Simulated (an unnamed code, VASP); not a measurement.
**One calculation of AlN, two programs**

File INCAR:

```
SYSTEM = AlN
PREC     = Accurate       ! precision mode
ENCUT    = 520            ! plane-wave cutoff, eV
EDIFF    = 1E-7           ! SCF threshold, eV
ISMEAR   = 0              ! smearing method
SIGMA    = 0.05           ! smearing width, eV
LREAL    = .False.        ! projectors in reciprocal space
LASPH    = .True.         ! aspherical terms in the spheres
NELM     = 80             ! most SCF steps
ALGO     = Normal         ! electronic algorithm
ISIF     = 2              ! what is computed and relaxed
LWAVE    = .False.        ! write WAVECAR
LCHARG   = .False.        ! write CHGCAR
IBRION   = 2              ! ionic algorithm
NSW      = 50             ! ionic steps
EDIFFG   = -0.01          ! ionic threshold
```

Contents of KPOINTS:

```
Automatic mesh
0
Gamma
  9 9 6
  0 0 0
```

POSCAR

```
AlN
1.0
    3.0886152983      0.0000000000     -0.1544307649
   -1.5443076491      2.6748193108      0.0772153825
   -0.2471792133      0.0000000000      5.0755779659
Al N
2 2
Direct
    0.3333333333      0.6666666667      0.0015210172
    0.6666666667      0.3333333333      0.5015210172
    0.3333333333      0.6666666667      0.3834789828
    0.6666666667      0.3333333333      0.8834789828
```

Input for the unnamed code:

```yaml
crystal:
  lattice:
    - [3.0886152983, 0.0, -0.1544307649]
    - [-1.5443076491, 2.6748193108, 0.0772153825]
    - [-0.2471792133, 0.0, 5.0755779659]
  atoms:
    - { symbol: Al, position: [0.3333333333, 0.6666666667, 0.0015210172] }
    - { symbol: Al, position: [0.6666666667, 0.3333333333, 0.5015210172] }
    - { symbol: "N", position: [0.3333333333, 0.6666666667, 0.3834789828] }
    - { symbol: "N", position: [0.6666666667, 0.3333333333, 0.8834789828] }
basis:
  ecutwfc: 520.0
kpoints:
  mp_grid: { grid: [9, 9, 6] }
hamiltonian:
  xc: lda
  pseudopotentials: { kind: paw, paw: { folder: soft_1 } }
scf:
  occupations: { method: gaussian, width: 0.05 }
output:
  forces: true
  stress: true
  eigenvalues: true
relax:
  adjacent_minimum: "off"
  f_tol: 0.01
  max_steps: 30
```

Change from the starting cell: engineering shear strain xz -0.1000, normal strain along z +0.0267.

Alike in both runs: task relaxation of the atoms; functional LDA; k mesh 9 × 9 × 6; occupations gaussian, width 0.05 eV; no spin polarisation.

|  | VASP | unnamed code |
| --- | --- | --- |
| version | VASP 6.6.1 | unnamed code |
| potentials or method | VASP PAW LDA potentials, release 64 (Al, N) | scalar-relativistic, plane waves, PAW |
| plane-wave cutoff (eV) | 520 | 520 |
| valence electrons in the cell | 16 | 16 |

The unnamed code gave:

```
gap on the k mesh at the Fermi level, each at its own relaxed structure (eV) : 3.93
```

**Question.** Which values does VASP return?

**Answer.** gap on the k mesh at the Fermi level, each at its own relaxed structure (eV): 3.94.

The unnamed code warns that its potentials were made for another functional, while VASP's fit it. LDA's correlation is that of Perdew and Zunger in VASP and of Perdew and Wang (1992) in the unnamed code. The unnamed code's warnings: stress scf threshold loose.

Cost of the runs:

|  | unnamed code | VASP |
| --- | --- | --- |
| wall time | 28 s | not given |
| run on | 1 thread | 1 core |
| processor | Intel Xeon Platinum 8259CL (Skylake/Cascade Lake) | Intel Xeon 6975P-C (Granite Rapids) |
| launch command | `dft run input.yaml --threads 1 --pin off --max-ram 2048MiB --backend cpu --events-out ev --progress --plain --runs-dir out` | `mpirun -np 1 vasp_std > vasp.out` |

Each run was timed once on a shared host, so it is rough. The unnamed code's time covers its whole relaxation, of 4 steps. The unnamed code was a development build. These times show the scale of the cost.
